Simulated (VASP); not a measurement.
A run of VASP 6.6.1 is set up as follows.

The input INCAR:

```
SYSTEM = Ce2TiN3
  PREC = Accurate
  ENCUT = 520
  EDIFF = 1E-7
  ISMEAR = -1
  SIGMA = 0.1
  LREAL = .FALSE.
  LASPH = .TRUE.
  NELM = 100
  ALGO = Normal
  ISIF = 2
  LWAVE = .FALSE.
  LCHARG = .TRUE.
  GGA = PE
  LELF = .TRUE.
  LVHAR = .TRUE.
  NBANDS = 63
```

KPOINTS

```
regular mesh
0
G
  5 5 5
  0 0 0
```

The input POSCAR:

```
Ce2TiN3
1.0
   -1.8700635875     -5.1532298800      6.2137482645
   -3.7401276700      0.0000000000      0.0000001490
    1.8700635875     -1.7177432900     -6.2137482645
Ce Ti N
4 2 6
Direct
    0.6756354664      0.6487272719      0.9730900102
    0.1756354664      0.6487272719      0.4730900102
    0.8243645336      0.3512727281      0.5269099898
    0.3243645336      0.3512727281      0.0269099898
    1.0000000000      0.0000000000      0.0000000000
    0.5000000000      0.0000000000      0.5000000000
    1.0000000000      0.5000000000      0.0000000000
    0.5000000000      0.5000000000      0.5000000000
    0.5828423053      0.8343166569      0.2514756191
    0.0828423053      0.8343166569      0.7514756191
    0.9171576947      0.1656833431      0.2485243809
    0.4171576947      0.1656833431      0.7485243809
```

Potentials or basis: VASP PAW PBE potentials, release 64 (Ce, Ti_sv, N).

The run is started by

```sh
$ cat potpaw_PBE.64/Ce/POTCAR potpaw_PBE.64/Ti_sv/POTCAR potpaw_PBE.64/N/POTCAR > POTCAR
$ mpirun -np 1 vasp_std > vasp.out
```

Q: Estimate the pressure.

A: 18.6 GPa.

Q: What does it give for the largest force?

A: 0.019 eV/Å.

Stress tensor (GPa, compression positive):
```
28.71  0.00  0.00
 0.00  8.97  0.00
 0.00  0.00 18.10
```

Caveat: the stress differs along the axes, from 9 to 29 GPa; spin-orbit coupling is left out, which moves the levels of the heavy elements; the run has no spin polarisation; semilocal functionals describe open f shells poorly, which spoils levels, moments and volumes. Spin polarisation is off, so any magnetic state and its effect on volume and gap are missing.

The PBE single point behind this (12 atoms in its input) took 50 min (wall time) on one MPI rank of AMD EPYC 7R43 (Zen 3). The host was shared, so the time is rough.
